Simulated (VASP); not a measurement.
Here is a VASP 6.6.1 calculation.

Contents of INCAR:

```
SYSTEM = SnSe2
PREC = Accurate
ENCUT = 500
EDIFF = 1E-6
ISMEAR = 0
SIGMA = 0.01
LREAL = .FALSE.
LASPH = .TRUE.
NELM = 120
ALGO = Normal
ISIF = 2
LWAVE = .FALSE.
LCHARG = .FALSE.
GGA = PE
NBANDS = 20
GGA_COMPAT = .FALSE.
```

File KPOINTS:

```
Automatic mesh
0
G
  6 6 4
  0 0 0
```

The input POSCAR:

```
SnSe2
1.0
    3.8251638350      0.0000000000      0.0000000000
   -1.9125819175      3.3126890547      0.0000000000
    0.0000000000      0.0000000000      6.2270561801
Sn Se
1 2
Direct
    0.0000000000      0.0000000000      0.0000000000
    0.3333333333      0.6666666667      0.2530760414
    0.6666666667      0.3333333333      0.7469239586
```

Potentials or basis: VASP PAW PBE potentials, release 64 (Sn_d, Se).

The run is started by

```bash
$ cat potpaw_PBE.64/Sn_d/POTCAR potpaw_PBE.64/Se/POTCAR > POTCAR
$ mpirun -np 1 vasp_std > vasp.out
```

Task: Predict the pressure.

Result: 3.0 GPa.

Task: Predict the largest force.

Result: 0.262 eV/Å.

Task: Estimate the band gap on the k mesh.

Result: 0.79 eV (least direct gap 1.12 eV).

Forces on the atoms (eV/Å):
```
Sn   0.000  0.000  0.000
Se   0.000  0.000  0.262
Se   0.000  0.000 -0.262
```

Caveat: the cell stands under pressure; semilocal functionals underestimate gaps, and a narrow one can read as zero; spin-orbit coupling is left out, which moves the levels of the heavy elements; this functional lacks dispersion, which binds layers or chains, so the pressure and a relaxed spacing across them are unreliable. A k mesh can miss the band edges.

The PBE single point behind this (3 atoms in its input) took 30 s of wall time on one MPI rank of Intel Xeon (Emerald Rapids). The host was shared, so the time is rough.
